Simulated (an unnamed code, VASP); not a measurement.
**Ge in VASP and in the unnamed code**

```
CELL_PARAMETERS angstrom
4.02200 0.00000 0.00000
-2.01100 3.48315 0.00000
0.00000 0.00000 28.00000
ATOMIC_POSITIONS crystal
Ge 0.33333 0.66667 0.50255
Ge 0.66667 0.33333 0.49745
```

Alike in both runs: task single point; functional LDA; k mesh 12 × 12 × 1; occupations gaussian, width 0.1 eV; no spin polarisation.

```csv
,VASP,unnamed code
version,VASP 6.6.1,unnamed code
potentials or method,"VASP PAW LDA potentials, release 64 (Ge_d), cutoff 520 eV","scalar-relativistic, plane waves, PAW"
valence electrons in the cell,28,28
```

VASP gave:

```
gap on the k mesh at the Fermi level (eV) : none
rms of the force components (eV/Å)        : 0.174
```

Task: Which values does the unnamed code return?

Result: gap on the k mesh at the Fermi level (eV): none; rms of the force components (eV/Å): 0.177.

LDA's correlation is that of Perdew and Zunger in VASP and of Perdew and Wang (1992) in the unnamed code. Atom by atom the forces differ by 0.003 eV/Å (rms over components). A gap of «none» marks a metal or a gap that the smearing closes.

Time and hardware:

|  | VASP | unnamed code |
| --- | --- | --- |
| wall time | not given | 5.9 s |
| run on | 1 core | 1 thread |
| processor | Intel Xeon Platinum 8375C (Ice Lake) | Arm Neoverse V2 |
| launch command | `mpirun -np 1 vasp_std > vasp.out` | `dft run input.yaml --threads 1 --pin off --max-ram 3072MiB --backend cpu --events-out ev --progress --plain --runs-dir out` |

Each time is that of a single run on a host shared with other jobs, which can slow it. A time includes anything else that the run computed. The unnamed code was a development build. These times show the scale of the cost.
